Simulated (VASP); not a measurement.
# Sn2GeO3 (P4mm) in VASP: single point with PBE

Aim: the single point of Sn2GeO3 with PBE.

Everything below comes from runs of VASP 6.6.1. Logs are shortened: lines on timing, memory, paths and dates and some standing lists are left out, and cuts for length are marked.

### 1 The cell of the first run

It takes space group P4mm (No. 99, tetragonal). The conventional cell has a = 3.790 Å, b = 3.790 Å, c = 14.732 Å, α = 90.00°, β = 90.00°, γ = 90.00°. Within 3.0 Å of Sn (site symmetry 4mm) lie 4 O at 2.24 Å. Within 3.0 Å of Sn (site symmetry 4mm) lie 4 O at 2.24 Å. Within 3.0 Å of Sn (site symmetry 4mm) lie 4 O at 2.24 Å. Within 3.0 Å of Sn (site symmetry 4mm) lie 4 O at 2.23 Å. Ge (site symmetry 4mm) has 4 O at 2.13 Å within 2.8 Å. Within 2.8 Å of Ge (site symmetry 4mm) lie 4 O at 2.13 Å. O (site symmetry 2mm) has 2 Ge at 2.13 Å and 2 Sn at 2.24 Å and 4 O at 2.68 Å within 2.8 Å. Within 2.8 Å of O (site symmetry 2mm) lie 2 Ge at 2.13 Å and 2 Sn at 2.24 Å and 4 O at 2.68 Å.

### 2 Single point, PBE

INCAR

```
SYSTEM = Sn2GeO3
PREC     = Accurate       ! precision mode
ENCUT    = 520            ! plane-wave cutoff, eV
EDIFF    = 1E-6           ! SCF threshold, eV
ISMEAR   = 0              ! smearing method
SIGMA    = 0.1            ! smearing width, eV
LREAL    = .FALSE.        ! projectors in reciprocal space
LASPH    = .TRUE.         ! aspherical terms in the spheres
NELM     = 100            ! most SCF steps
ALGO     = Normal         ! electronic algorithm
ISIF     = 2              ! what is computed and relaxed
LWAVE    = .FALSE.        ! write WAVECAR
LCHARG   = .FALSE.        ! write CHGCAR
GGA      = PE             ! functional
NBANDS   = 72             ! bands
```

KPOINTS

```
regular mesh
0
G
  4 4 2
  0 0 0
```

POSCAR

```
Sn2GeO3
1.0
    3.7901648000      0.0000000000      0.0000000000
    0.0000000000      3.7901648000      0.0000000000
    0.0000000000      0.0000000000     14.7316261000
Sn Ge O
4 2 6
Direct
    0.0000000000      0.0000000000      0.0789740000
    0.0000000000      0.0000000000      0.4041910000
    0.0000000000      0.0000000000      0.7521350000
    0.5000000000      0.5000000000      0.5909760000
    0.5000000000      0.5000000000      0.2571000000
    0.5000000000      0.5000000000      0.9315280000
    0.0000000000      0.5000000000      0.9979800000
    0.0000000000      0.5000000000      0.3234580000
    0.0000000000      0.5000000000      0.6711100000
    0.5000000000      0.0000000000      0.9979800000
    0.5000000000      0.0000000000      0.3234580000
    0.5000000000      0.0000000000      0.6711100000
```

Potentials or basis: VASP PAW PBE potentials, release 64 (Sn_d, Ge_d, O).

On the command line:

```bash
$ cat potpaw_PBE.64/Sn_d/POTCAR potpaw_PBE.64/Ge_d/POTCAR potpaw_PBE.64/O/POTCAR > POTCAR
$ mpirun -np 1 vasp_std > vasp.out
```

OUTCAR:

```text
SYSTEM = Sn2GeO3
   PREC = Accurate
   ENCUT = 520
   EDIFF = 1E-6
   ISMEAR = 0
   LREAL = .FALSE.
   LASPH = .TRUE.
   NELM = 100
   ISIF = 2
   GGA = PE

 ion  position               nearest neighbor table
   1  0.000  0.000  0.079-   7 2.24  10 2.24   7 2.24  10 2.24
   2  0.000  0.000  0.404-   8 2.24  11 2.24   8 2.24  11 2.24
   3  0.000  0.000  0.752-   9 2.24  12 2.24   9 2.24  12 2.24   4 3.58   4 3.58   4 3.58   4 3.58

   4  0.500  0.500  0.591-   9 2.23  12 2.23  12 2.23   9 2.23   3 3.58   3 3.58   3 3.58   3 3.58

   5  0.500  0.500  0.257-   8 2.13  11 2.13  11 2.13   8 2.13
   6  0.500  0.500  0.932-   7 2.13  10 2.13  10 2.13   7 2.13
   7  0.000  0.500  0.998-   6 2.13   6 2.13   1 2.24   1 2.24
   8  0.000  0.500  0.323-   5 2.13   5 2.13   2 2.24   2 2.24
   9  0.000  0.500  0.671-   4 2.23   4 2.23   3 2.24   3 2.24
  10  0.500  0.000  0.998-   6 2.13   6 2.13   1 2.24   1 2.24
  11  0.500  0.000  0.323-   5 2.13   5 2.13   2 2.24   2 2.24
  12  0.500  0.000  0.671-   4 2.23   4 2.23   3 2.24   3 2.24

  LATTYP: Found a simple tetragonal cell.
 ALAT       =     3.7901648000
 C/A-ratio  =     3.8868035765

  Lattice vectors:

 A1 = (   3.7901648000,   0.0000000000,   0.0000000000)
 A2 = (   0.0000000000,   3.7901648000,   0.0000000000)
 A3 = (   0.0000000000,   0.0000000000,  14.7316261000)

Analysis of symmetry for initial positions (statically):
=====================================================================
 Subroutine PRICEL returns:
 Original cell was already a primitive cell.

 Routine SETGRP: Setting up the symmetry group for a
 simple tetragonal supercell.

 Subroutine GETGRP returns: Found  8 space group operations
 (whereof  8 operations were pure point group operations)
 out of a pool of 16 trial point group operations.

The static configuration has the point symmetry C_4v.

Analysis of symmetry for dynamics (positions and initial velocities):
=====================================================================
 Subroutine PRICEL returns:
 Original cell was already a primitive cell.

 Routine SETGRP: Setting up the symmetry group for a
 simple tetragonal supercell.

 Subroutine GETGRP returns: Found  8 space group operations
 (whereof  8 operations were pure point group operations)
 out of a pool of 16 trial point group operations.

The dynamic configuration has the point symmetry C_4v.

 Subroutine INISYM returns: Found  8 space group operations
 (whereof  8 operations are pure point group operations),
 and found     1 'primitive' translations

----------------------------------------------------------------------------------------

                                     Primitive cell

  volume of cell :     211.6250

  direct lattice vectors                    reciprocal lattice vectors
     3.790164800  0.000000000  0.000000000     0.263840770  0.000000000  0.000000000
     0.000000000  3.790164800  0.000000000     0.000000000  0.263840770  0.000000000
     0.000000000  0.000000000 14.731626100     0.000000000  0.000000000  0.067881169

  length of vectors
     3.790164800  3.790164800 14.731626100     0.263840770  0.263840770  0.067881169

  position of ions in fractional coordinates (direct lattice)
     0.000000000  0.000000000  0.078974000
     0.000000000  0.000000000  0.404191000
     0.000000000  0.000000000  0.752135000
     0.500000000  0.500000000  0.590976000
     0.500000000  0.500000000  0.257100000
     0.500000000  0.500000000  0.931528000
     0.000000000  0.500000000  0.997980000
     0.000000000  0.500000000  0.323458000
     0.000000000  0.500000000  0.671110000
     0.500000000  0.000000000  0.997980000
     0.500000000  0.000000000  0.323458000
     0.500000000  0.000000000  0.671110000

  ion indices of the primitive-cell ions
   primitive index   ion index
                 1           1
                 2           2
                 3           3
                 4           4
                 5           5
                 6           6
                 7           7
                 8           8
                 9           9
                10          10
                11          11
                12          12

----------------------------------------------------------------------------------------

 KPOINTS: regular mesh

Automatic generation of k-mesh.
 Grid dimensions read from file:
 generate k-points for:    4    4    2

 Generating k-lattice:

  Cartesian coordinates                     Fractional coordinates (reciprocal lattice)
     0.065960193  0.000000000  0.000000000     0.250000000  0.000000000  0.000000000
     0.000000000  0.065960193  0.000000000     0.000000000  0.250000000  0.000000000
     0.000000000  0.000000000  0.033940584     0.000000000  0.000000000  0.500000000

  Length of vectors
     0.065960193  0.065960193  0.033940584

  Shift w.r.t. Gamma in fractional coordinates (k-lattice)
     0.000000000  0.000000000  0.000000000

 Subroutine IBZKPT returns following result:
 ===========================================

 Found     12 irreducible k-points:

 Following reciprocal coordinates:
            Coordinates               Weight
  0.000000  0.000000  0.000000      1.000000
  0.250000  0.000000  0.000000      4.000000
  0.500000  0.000000  0.000000      2.000000
  0.250000  0.250000  0.000000      4.000000
  0.500000  0.250000  0.000000      4.000000
  0.500000  0.500000  0.000000      1.000000
  0.000000  0.000000  0.500000      1.000000
  0.250000  0.000000  0.500000      4.000000
  0.500000  0.000000  0.500000      2.000000
  0.250000  0.250000  0.500000      4.000000
  0.500000  0.250000  0.500000      4.000000
  0.500000  0.500000  0.500000      1.000000
   k-points           NKPTS =     12   k-points in BZ     NKDIM =     12   number of bands    NBANDS=     72
   number of dos      NEDOS =    301   number of ions     NIONS =     12
   total plane-waves  NPLWV =  87808
   dimension x,y,z NGX =    28 NGY =   28 NGZ =  112
   dimension x,y,z NGXF=    56 NGYF=   56 NGZF=  224
   ions per type =               4   2   6
   NGX,Y,Z   is equivalent  to a cutoff of  12.28, 12.28, 12.64 a.u.
   NGXF,Y,Z  is equivalent  to a cutoff of  24.56, 24.56, 25.28 a.u.
 SYSTEM =  Sn2GeO3
   PREC   = accura    normal or accurate (medium, high low for compatibility)
   ISTART =      0    job   : 0-new  1-cont  2-samecut
   ICHARG =      2    charge: 1-file 2-atom 10-const
   ISPIN  =      1    spin polarized calculation?
   LNONCOLLINEAR =      F non collinear calculations
   LSORBIT =      F    spin-orbit coupling
   LASPH  =      T    aspherical Exc in radial PAW
   ENCUT  =  520.0 eV  38.22 Ry    6.18 a.u.   7.05  7.05 27.39*2*pi/ulx,y,z
   NELM   =    100;   NELMIN=  2; NELMDL= -5     # of ELM steps
   EDIFF  = 0.1E-05   stopping-criterion for ELM
   LREAL  =      F    real-space projection
   EDIFFG = 0.1E-04   stopping-criterion for IOM
   NSW    =      0    number of steps for IOM
   IBRION =     -1    ionic relax: 0-MD 1-quasi-New 2-CG
   NFREE  =      0    steps in history (QN), initial steepest desc. (CG)
   ISIF   =      2    stress and relaxation
   ISYM   =      2    0-nonsym 1-usesym 2-fastsym
   POTIM  = 0.5000    time-step for ionic-motion
   TEBEG  =    0.0;   TEEND  =   0.0 temperature during run
   PSTRESS=    0.0 pullay stress
   NELECT =     120.0000    total number of electrons
   NUPDOWN=      -1.0000    fix difference up-down
   EMIN   =  10.00;   EMAX   =-10.00  energy-range for DOS
   EFERMI =   0.00;   METHOD = LEGACY
   ISMEAR =     0;   SIGMA  =   0.10  broadening in eV -4-tet -1-fermi 0-gaus
   EFERMI_NEDOS =   21; number of points for ismear=-14 and -15
   IALGO  =     38    algorithm
   IMIX   =      4    mixing-type and parameters
     AMIX     =   0.40;   BMIX     =  1.00
     AMIX_MAG =   1.60;   BMIX_MAG =  1.00
  volume/ion in A,a.u.               =      17.64       119.01
  Fermi-wavevector in a.u.,A,eV,Ry     =   1.355022  2.560620 24.981441  1.836084
  Thomas-Fermi vector in A             =   2.482144
   LORBIT       =      0    0 simple, 1 ext, 2 COOP (PROOUT), +10 PAW based schemes
   GGA     = PE    functional components
   LHFCALC =     F    Hartree Fock is set to
   AEXX    =    0.0000 exact exchange contribution
   IVDW    =     0    specifies the selected vdW correction
   LEPSILON=     F    determine dielectric tensor
   LRPA    =     F    only Hartree local field effects (RPA)
 non-spin polarized calculation
 Gauss-broadening in eV      SIGMA  =   0.10
  energy-cutoff  :      520.00
  volume of cell :      211.62
 maximum number of plane-waves:      5736
   NGX = 15   NGY = 15   NGZ = 55

 number of electron     119.9999934 magnetization

 Free energy of the ion-electron system (eV)
  ---------------------------------------------------
  ext. energy  EPLUGINS =         0.00000000
  ---------------------------------------------------
  free energy    TOTEN  =       -68.48482984 eV

  energy without entropy =      -68.48482984  energy(sigma->0) =      -68.48482984

 E-fermi :   5.8473     XC(G=0):  -9.9738

 val. band max:        5.4124702700   @ k =   0.0000   0.0000   0.5000
 cond. band min:       6.3574723729   @ k =   0.5000   0.5000   0.0000
 fundamental gap:      0.9450021029
 Fermi energy:         5.8472987439

 k-point     1 :       0.0000    0.0000    0.0000
  band No.  band energies     occupation
      1     -19.1506      2.00000
      2     -19.1108      2.00000
      3     -19.0869      2.00000
      4     -19.0766      2.00000
      5     -19.0766      2.00000
      6     -19.0632      2.00000
[... 64 lines left out ...]
     71      10.8471      0.00000
     72      10.8471      0.00000
[... 823 lines left out ...]
     71      10.6968      0.00000
     72      11.1316      0.00000

------------------------ aborting loop because EDIFF is reached ----------------------------------------

  FORCE on cell =-STRESS in cart. coord.  units (eV):
  Direction    XX          YY          ZZ          XY          YZ          ZX
  --------------------------------------------------------------------------------------
  -------------------------------------------------------------------------------------
  Total        0.3132576      0.3132576      0.3856360      0.0000000      0.0000000      0.0000000
  in kB        2.3716208      2.3716208      2.9195860      0.0000000      0.0000000      0.0000000
  external PRESSURE =       2.5542759 kB  Pullay stress =       0.0000000 kB

 VOLUME and BASIS-vectors are now :
 -----------------------------------------------------------------------------
  energy-cutoff  :      520.00
  volume of cell :      211.62
      direct lattice vectors                 reciprocal lattice vectors
     3.790164800  0.000000000  0.000000000     0.263840770  0.000000000  0.000000000
     0.000000000  3.790164800  0.000000000     0.000000000  0.263840770  0.000000000
     0.000000000  0.000000000 14.731626100     0.000000000  0.000000000  0.067881169

 POSITION                                       TOTAL-FORCE (eV/Angst)
 -----------------------------------------------------------------------------------
      0.00000      0.00000      1.16342        -0.000000      0.000000      0.076180
      0.00000      0.00000      5.95439        -0.000000      0.000000      0.073300
      0.00000      0.00000     11.08017        -0.000000      0.000000      0.078903
      1.89508      1.89508      8.70604         0.000000      0.000000     -0.072907
      1.89508      1.89508      3.78750        -0.000000      0.000000     -0.074036
      1.89508      1.89508     13.72292        -0.000000     -0.000000     -0.074504
      0.00000      1.89508     14.70187         0.000000      0.000000     -0.001193
      0.00000      1.89508      4.76506         0.000000      0.000000      0.001003
      0.00000      1.89508      9.88654        -0.000000     -0.000000     -0.003277
      1.89508      0.00000     14.70187        -0.000000      0.000000     -0.001193
      1.89508      0.00000      4.76506        -0.000000      0.000000      0.001003
      1.89508      0.00000      9.88654        -0.000000      0.000000     -0.003277
 -----------------------------------------------------------------------------------
    total drift:                                0.000000      0.000000     -0.000478

  FREE ENERGIE OF THE ION-ELECTRON SYSTEM (eV)
  ---------------------------------------------------
  free  energy   TOTEN  =       -68.4848298379 eV

  energy  without entropy=      -68.4848298379  energy(sigma->0) =      -68.48482984
```

It took 4.8 min on 1 thread of AMD EPYC 7R43 (Zen 3), shared host; peak memory 0.32 GiB.

What came out:

- Free energy: -68.4848 eV
- Pressure: 0.3 GPa
- Largest force: 0.079 eV/Å
- Band gap on the k mesh: 0.94 eV, indirect (least direct gap 1.49 eV)

Forces in eV/Å, atoms in the order of the input:
```
Sn   0.000  0.000  0.076
Sn   0.000  0.000  0.073
Sn   0.000  0.000  0.079
Sn   0.000  0.000 -0.073
Ge   0.000  0.000 -0.074
Ge   0.000  0.000 -0.075
O    0.000  0.000 -0.001
O    0.000  0.000  0.001
O    0.000  0.000 -0.003
O    0.000  0.000 -0.001
O    0.000  0.000  0.001
O    0.000  0.000 -0.003
```

Caveat: spin-orbit coupling is left out, which moves the levels of the heavy elements. A k mesh can miss the band edges.
